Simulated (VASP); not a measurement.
# Pd in VASP: further runs

Runs on Pd. Level: PBE+U. Tasks: single point.

Program: VASP 6.6.1. These are calculated values, not measurements. Logs are shortened: lines on timing, memory, paths and dates and some standing lists are left out, and cuts for length are marked.

## Step 1: The cell of the first run

The cell holds a slab with vacuum, 4 atoms: a = 2.786 Å, b = 2.786 Å, c = 19.824 Å, α = 90.00°, β = 90.00°, γ = 120.00°.

## Step 2: Single point, PBE+U

INCAR

```
  PREC = Accurate
  ENCUT = 400
  EDIFF = 1E-6
  ISMEAR = -1
  SIGMA = 0.1
  LREAL = False
  LASPH = True
  NELM = 200
  ALGO = Normal
  ISIF = 2
  LWAVE = False
  LCHARG = False
  LMAXMIX = 4
  LDAU = True
  LDAUTYPE = 2
  LDAUL = 2
  LDAUU = 2
  LDAUJ = 0
  LDAUPRINT = 1
  GGA = PE
  NBANDS = 28
  GGA_COMPAT = False
  NELMDL = -8
```

KPOINTS

```
regular mesh
0
Gamma
  8 8 1
```

POSCAR

```
Pd
1.0
    2.7860010000      0.0000000000      0.0000000000
   -1.3930000000      2.4127470000      0.0000000000
    0.0000000000      0.0000000000     19.8242800000
Pd
4
Direct
    0.0000000000      0.0000000000      0.3278810000
    0.3333330000      0.6666670000      0.4426270000
    0.6666670000      0.3333330000      0.5573730000
    0.0000000000      0.0000000000      0.6721190000
```

Potentials or basis: VASP PAW PBE potentials, release 64 (Pd).

On the command line:

```
$ cat potpaw_PBE.64/Pd/POTCAR > POTCAR
$ mpirun -np 1 vasp_std > vasp.out
```

OUTCAR:

```text
PREC = Accurate
   ENCUT = 400
   EDIFF = 1E-6
   ISMEAR = -1
   LREAL = False
   LASPH = True
   NELM = 200
   ISIF = 2
   GGA = PE
   NELMDL = -8

 ion  position               nearest neighbor table
   1  0.000  0.000  0.328-   2 2.79   2 2.79   2 2.79
   2  0.333  0.667  0.443-   3 2.79   1 2.79   3 2.79   1 2.79   1 2.79   3 2.79
   3  0.667  0.333  0.557-   2 2.79   4 2.79   2 2.79   4 2.79   4 2.79   2 2.79
   4  0.000  0.000  0.672-   3 2.79   3 2.79   3 2.79

  LATTYP: Found a hexagonal cell.
 ALAT       =     2.7860010000
 C/A-ratio  =     7.1156758379

  Lattice vectors:

 A1 = (   2.7860010000,   0.0000000000,   0.0000000000)
 A2 = (  -1.3930000000,   2.4127470000,   0.0000000000)
 A3 = (   0.0000000000,   0.0000000000,  19.8242800000)

Analysis of symmetry for initial positions (statically):
=====================================================================
 Subroutine PRICEL returns:
 Original cell was already a primitive cell.

 Routine SETGRP: Setting up the symmetry group for a
 hexagonal supercell.

 Subroutine GETGRP returns: Found 12 space group operations
 (whereof 12 operations were pure point group operations)
 out of a pool of 24 trial point group operations.

The static configuration has the point symmetry D_3d.

Analysis of symmetry for dynamics (positions and initial velocities):
=====================================================================
 Subroutine PRICEL returns:
 Original cell was already a primitive cell.

 Routine SETGRP: Setting up the symmetry group for a
 hexagonal supercell.

 Subroutine GETGRP returns: Found 12 space group operations
 (whereof 12 operations were pure point group operations)
 out of a pool of 24 trial point group operations.

The dynamic configuration has the point symmetry D_3d.

 Subroutine INISYM returns: Found 12 space group operations
 (whereof 12 operations are pure point group operations),
 and found     1 'primitive' translations

----------------------------------------------------------------------------------------

                                     Primitive cell

  volume of cell :     133.2571

  direct lattice vectors                    reciprocal lattice vectors
     2.786001000  0.000000000  0.000000000     0.358937416  0.207232594  0.000000000
    -1.393000000  2.412747000  0.000000000     0.000000000  0.414465338  0.000000000
     0.000000000  0.000000000 19.824280000     0.000000000  0.000000000  0.050443194

  length of vectors
     2.786001000  2.786000195 19.824280000     0.414465218  0.414465338  0.050443194

  position of ions in fractional coordinates (direct lattice)
     0.000000000  0.000000000  0.327881000
     0.333333000  0.666667000  0.442627000
     0.666667000  0.333333000  0.557373000
     0.000000000  0.000000000  0.672119000

  ion indices of the primitive-cell ions
   primitive index   ion index
                 1           1
                 2           2
                 3           3
                 4           4

----------------------------------------------------------------------------------------

 KPOINTS: regular mesh

Automatic generation of k-mesh.
 Grid dimensions read from file:
 generate k-points for:    8    8    1

 Generating k-lattice:

  Cartesian coordinates                     Fractional coordinates (reciprocal lattice)
     0.044867177  0.025904074  0.000000000     0.125000000  0.000000000  0.000000000
     0.000000000  0.051808167  0.000000000     0.000000000  0.125000000  0.000000000
     0.000000000  0.000000000  0.050443194     0.000000000  0.000000000  1.000000000

  Length of vectors
     0.051808152  0.051808167  0.050443194

  Shift w.r.t. Gamma in fractional coordinates (k-lattice)
     0.000000000  0.000000000  0.000000000

 Subroutine IBZKPT returns following result:
 ===========================================

 Found     10 irreducible k-points:

 Following reciprocal coordinates:
            Coordinates               Weight
  0.000000  0.000000  0.000000      1.000000
  0.125000  0.000000  0.000000      6.000000
  0.250000  0.000000  0.000000      6.000000
  0.375000  0.000000  0.000000      6.000000
  0.500000  0.000000  0.000000      3.000000
  0.125000  0.125000  0.000000      6.000000
  0.250000  0.125000  0.000000     12.000000
  0.375000  0.125000  0.000000     12.000000
  0.250000  0.250000  0.000000      6.000000
  0.375000  0.250000  0.000000      6.000000
   k-points           NKPTS =     10   k-points in BZ     NKDIM =     10   number of bands    NBANDS=     28
   number of dos      NEDOS =    301   number of ions     NIONS =      4
   total plane-waves  NPLWV =  45360
   dimension x,y,z NGX =    18 NGY =   18 NGZ =  140
   dimension x,y,z NGXF=    36 NGYF=   36 NGZF=  280
   ions per type =               4
   NGX,Y,Z   is equivalent  to a cutoff of  10.74, 10.74, 11.74 a.u.
   NGXF,Y,Z  is equivalent  to a cutoff of  21.48, 21.48, 23.48 a.u.
 SYSTEM =  unknown system
   PREC   = accura    normal or accurate (medium, high low for compatibility)
   ISTART =      0    job   : 0-new  1-cont  2-samecut
   ICHARG =      2    charge: 1-file 2-atom 10-const
   ISPIN  =      1    spin polarized calculation?
   LNONCOLLINEAR =      F non collinear calculations
   LSORBIT =      F    spin-orbit coupling
   LASPH  =      T    aspherical Exc in radial PAW
   ENCUT  =  400.0 eV  29.40 Ry    5.42 a.u.   4.54  4.54 32.33*2*pi/ulx,y,z
   NELM   =    200;   NELMIN=  2; NELMDL= -8     # of ELM steps
   EDIFF  = 0.1E-05   stopping-criterion for ELM
   LREAL  =      F    real-space projection
   EDIFFG = 0.1E-04   stopping-criterion for IOM
   NSW    =      0    number of steps for IOM
   IBRION =     -1    ionic relax: 0-MD 1-quasi-New 2-CG
   NFREE  =      0    steps in history (QN), initial steepest desc. (CG)
   ISIF   =      2    stress and relaxation
   ISYM   =      2    0-nonsym 1-usesym 2-fastsym
   POTIM  = 0.5000    time-step for ionic-motion
   TEBEG  =    0.0;   TEEND  =   0.0 temperature during run
   PSTRESS=    0.0 pullay stress
   NELECT =      40.0000    total number of electrons
   NUPDOWN=      -1.0000    fix difference up-down
   EMIN   =  10.00;   EMAX   =-10.00  energy-range for DOS
   EFERMI =   0.00;   METHOD = LEGACY
   ISMEAR =    -1;   SIGMA  =   0.10  broadening in eV -4-tet -1-fermi 0-gaus
   EFERMI_NEDOS =   21; number of points for ismear=-14 and -15
   IALGO  =     38    algorithm
   IMIX   =      4    mixing-type and parameters
     AMIX     =   0.40;   BMIX     =  1.00
     AMIX_MAG =   1.60;   BMIX_MAG =  1.00
  volume/ion in A,a.u.               =      33.31       224.82
  Fermi-wavevector in a.u.,A,eV,Ry     =   1.096137  2.071398 16.347609  1.201515
  Thomas-Fermi vector in A             =   2.232473
   LORBIT       =      0    0 simple, 1 ext, 2 COOP (PROOUT), +10 PAW based schemes
 LDA+U is selected, type is set to LDAUTYPE =  2
   angular momentum for each species LDAUL =     2
   U (eV)           for each species LDAUU =   2.0
   J (eV)           for each species LDAUJ =   0.0
   GGA     = PE    functional components
   LHFCALC =     F    Hartree Fock is set to
   AEXX    =    0.0000 exact exchange contribution
   IVDW    =     0    specifies the selected vdW correction
   LEPSILON=     F    determine dielectric tensor
   LRPA    =     F    only Hartree local field effects (RPA)
 non-spin polarized calculation
  energy-cutoff  :      400.00
  volume of cell :      133.26
 maximum number of plane-waves:      2460
   NGX =  9   NGY =  9   NGZ = 65

atom =   1  type =  1  l = 2

 onsite density matrix

spin component  1
[... 116 lines left out ...]
  o =  0.8334  v = -0.3201 -0.1654  0.0000  0.0569  0.9311  0.0000  0.0000  0.0000  0.0000  0.0000      0.0000  0.0000  0.0000  0.0000  0.0000  0.0000  0.0000  0.0000  0.0000  0.0000
  o =  0.8334  v =  0.0000  0.0000  0.0000  0.0000  0.0000 -0.3201 -0.1654  0.0000  0.0569  0.9311      0.0000  0.0000  0.0000  0.0000  0.0000  0.0000  0.0000  0.0000  0.0000  0.0000
  o =  0.8334  v =  0.0000  0.0000  0.0000  0.0000  0.0000  0.9311 -0.0569  0.0000 -0.1654  0.3201      0.0000  0.0000  0.0000  0.0000  0.0000  0.0000  0.0000  0.0000  0.0000  0.0000
  o =  0.8334  v =  0.9311 -0.0569  0.0000 -0.1654  0.3201  0.0000  0.0000  0.0000  0.0000  0.0000      0.0000  0.0000  0.0000  0.0000  0.0000  0.0000  0.0000  0.0000  0.0000  0.0000
  o =  0.8812  v = -0.0000  0.0000  1.0000  0.0000 -0.0000  0.0000  0.0000  0.0000  0.0000  0.0000      0.0000  0.0000  0.0000  0.0000  0.0000  0.0000  0.0000  0.0000  0.0000  0.0000
  o =  0.8812  v =  0.0000  0.0000  0.0000  0.0000  0.0000 -0.0000  0.0000  1.0000  0.0000 -0.0000      0.0000  0.0000  0.0000  0.0000  0.0000  0.0000  0.0000  0.0000  0.0000  0.0000
  o =  0.9107  v =  0.0569 -0.9311  0.0000  0.3202 -0.1654  0.0000  0.0000  0.0000  0.0000  0.0000      0.0000  0.0000  0.0000  0.0000  0.0000  0.0000  0.0000  0.0000  0.0000  0.0000
  o =  0.9107  v =  0.0000  0.0000  0.0000  0.0000  0.0000  0.0569 -0.9311  0.0000  0.3202 -0.1654      0.0000  0.0000  0.0000  0.0000  0.0000  0.0000  0.0000  0.0000  0.0000  0.0000
  o =  0.9107  v =  0.0000  0.0000  0.0000  0.0000  0.0000 -0.1654 -0.3202  0.0000 -0.9311 -0.0569      0.0000  0.0000  0.0000  0.0000  0.0000  0.0000  0.0000  0.0000  0.0000  0.0000
  o =  0.9107  v = -0.1654 -0.3202  0.0000 -0.9311 -0.0569  0.0000  0.0000  0.0000  0.0000  0.0000      0.0000  0.0000  0.0000  0.0000  0.0000  0.0000  0.0000  0.0000  0.0000  0.0000

 number of electron      39.9999967 magnetization

 Free energy of the ion-electron system (eV)
  ---------------------------------------------------
  ext. energy  EPLUGINS =         0.00000000
  ---------------------------------------------------
  free energy    TOTEN  =       -15.10775108 eV

  energy without entropy =      -14.87868052  energy(sigma->0) =      -14.99321580

 E-fermi :   1.1691     XC(G=0):  -6.7474

 val. band max:        1.1621189790   @ k =   0.3750   0.0000   0.0000
 cond. band min:       1.2338928348   @ k =   0.5000   0.0000   0.0000
 fundamental gap:      0.0717738558
 Fermi energy:         1.1691304065

 k-point     1 :       0.0000    0.0000    0.0000
  band No.  band energies     occupation
      1      -4.7164      2.00000
      2      -3.7943      2.00000
      3      -3.5571      2.00000
      4      -3.3546      2.00000
      5      -1.5433      2.00000
      6      -1.5363      2.00000
[... 299 lines left out ...]
     27       9.9906      0.00000
     28      10.3666      0.00000

------------------------ aborting loop because EDIFF is reached ----------------------------------------

  FORCE on cell =-STRESS in cart. coord.  units (eV):
  Direction    XX          YY          ZZ          XY          YZ          ZX
  --------------------------------------------------------------------------------------
  -------------------------------------------------------------------------------------
  Total       -3.1624830     -3.1624813     -0.8257700     -0.0000007      0.0000000      0.0000000
  in kB      -38.0231685    -38.0231483     -9.9283988     -0.0000079      0.0000000      0.0000000
  external PRESSURE =     -28.6582386 kB  Pullay stress =       0.0000000 kB

 VOLUME and BASIS-vectors are now :
 -----------------------------------------------------------------------------
  energy-cutoff  :      400.00
  volume of cell :      133.26
      direct lattice vectors                 reciprocal lattice vectors
     2.786001000  0.000000000  0.000000000     0.358937416  0.207232594  0.000000000
    -1.393000000  2.412747000  0.000000000     0.000000000  0.414465338  0.000000000
     0.000000000  0.000000000 19.824280000     0.000000000  0.000000000  0.050443194

 POSITION                                       TOTAL-FORCE (eV/Angst)
 -----------------------------------------------------------------------------------
      0.00000      0.00000      6.50000         0.000000      0.000000      0.054330
     -0.00000      1.60850      8.77476        -0.000000     -0.000000      0.107327
      1.39300      0.80425     11.04952        -0.000000      0.000000     -0.107327
      0.00000      0.00000     13.32428         0.000000     -0.000000     -0.054330
 -----------------------------------------------------------------------------------
    total drift:                                0.000000     -0.000000      0.000000

  FREE ENERGIE OF THE ION-ELECTRON SYSTEM (eV)
  ---------------------------------------------------
  free  energy   TOTEN  =       -15.1077510805 eV

  energy  without entropy=      -14.8786805172  energy(sigma->0) =      -14.99321580
```

Wall time 47 s (1 thread of Intel Xeon 8481C, shared host); peak memory 0.2 GiB.

Results:

```yaml
Free_energy: -15.1078 eV
Largest_force: 0.107 eV/Å
Band_gap_on_the_k_mesh: zero (bands 20 and 21 overlap by 0.87 eV)
```

Forces in eV/Å, atoms in the order of the input:
```
Pd   0.000  0.000  0.054
Pd   0.000  0.000  0.107
Pd   0.000  0.000 -0.107
Pd   0.000  0.000 -0.054
```

Levels at points of the mesh, in eV from the Fermi level:
| k point | band 16 | band 17 | band 18 | band 19 | band 20 | band 21 | band 22 | band 23 | band 24 | band 25 |
| --- | --- | --- | --- | --- | --- | --- | --- | --- | --- | --- |
| (0.00, 0.00, 0.00) | -1.27 | -1.27 | -1.05 | -1.05 | -0.54 | -0.54 | -0.18 | -0.18 | 0.79 | 1.87 |
| (0.50, 0.00, 0.00) | -0.12 | -0.06 | 0.06 | 0.25 | 0.28 | 2.34 | 3.47 | 4.10 | 4.12 | 7.34 |

Eigenvalues of the final occupation matrices:
```tsv
site	spin	trace	eigenvalues
site 1 d	1	4.37	0.83 0.83 0.88 0.91 0.91
site 1 d	2	4.37	0.83 0.83 0.88 0.91 0.91
site 2 d	1	4.35	0.84 0.85 0.85 0.90 0.90
site 2 d	2	4.35	0.84 0.85 0.85 0.90 0.90
site 3 d	1	4.35	0.84 0.85 0.85 0.90 0.90
site 3 d	2	4.35	0.84 0.85 0.85 0.90 0.90
site 4 d	1	4.37	0.83 0.83 0.88 0.91 0.91
site 4 d	2	4.37	0.83 0.83 0.88 0.91 0.91
```

Caveat: there is no dipole correction, which matters where the two faces differ; U without spin polarisation on a metal has little footing; the U is typed as a test and isn't derived for this compound.

## Step 3: Single point, PBE+U

INCAR

```
SYSTEM = Pd
PREC = Accurate
ENCUT = 400
EDIFF = 1E-6
ISMEAR = -1
SIGMA = 0.1
LREAL = .False.
LASPH = .True.
NELM = 200
ALGO = Normal
ISIF = 2
LWAVE = .False.
LCHARG = .False.
LMAXMIX = 4
LDAU = .True.
LDAUTYPE = 2
LDAUL = 2
LDAUU = 2
LDAUJ = 0
LDAUPRINT = 1
GGA = PE
NBANDS = 28
GGA_COMPAT = .False.
NELMDL = -8
```

KPOINTS

```
regular mesh
0
Gamma
  8 8 1
  0 0 0
```

POSCAR is that of step 2.

Potentials or basis: VASP PAW PBE potentials, release 64 (Pd).

On the command line:

```
$ cat potpaw_PBE.64/Pd/POTCAR > POTCAR
$ mpirun -np 1 vasp_std > vasp.out
```

Wall time 34 s (1 thread of Intel Xeon 8481C, shared host); peak memory 0.2 GiB.

It converged, with:

```yaml
Free_energy: -15.1078 eV
Largest_force: 0.107 eV/Å
Band_gap_on_the_k_mesh: zero (bands 20 and 21 overlap by 0.87 eV)
```

Forces in eV/Å, atoms in the order of the input:
```
Pd   0.000  0.000  0.054
Pd   0.000  0.000  0.107
Pd   0.000  0.000 -0.107
Pd   0.000  0.000 -0.054
```

Levels at points of the mesh, in eV from the Fermi level:
```
           k point  band 16  band 17  band 18  band 19  band 20  band 21  band 22  band 23  band 24  band 25
(0.00, 0.00, 0.00)    -1.27    -1.27    -1.05    -1.05    -0.54    -0.54    -0.18    -0.18     0.79     1.87
(0.50, 0.00, 0.00)    -0.12    -0.06     0.06     0.25     0.28     2.34     3.47     4.10     4.12     7.34
```

Eigenvalues of the final occupation matrices:
```
    site  spin  trace               eigenvalues
site 1 d     1   4.37  0.83 0.83 0.88 0.91 0.91
site 1 d     2   4.37  0.83 0.83 0.88 0.91 0.91
site 2 d     1   4.35  0.84 0.85 0.85 0.90 0.90
site 2 d     2   4.35  0.84 0.85 0.85 0.90 0.90
site 3 d     1   4.35  0.84 0.85 0.85 0.90 0.90
site 3 d     2   4.35  0.84 0.85 0.85 0.90 0.90
site 4 d     1   4.37  0.83 0.83 0.88 0.91 0.91
site 4 d     2   4.37  0.83 0.83 0.88 0.91 0.91
```

Caveat: there is no dipole correction, which matters where the two faces differ; U without spin polarisation on a metal has little footing; the U is typed as a test and isn't derived for this compound.

The gap in the log of VASP goes by the Fermi energy; the results here count the filled bands.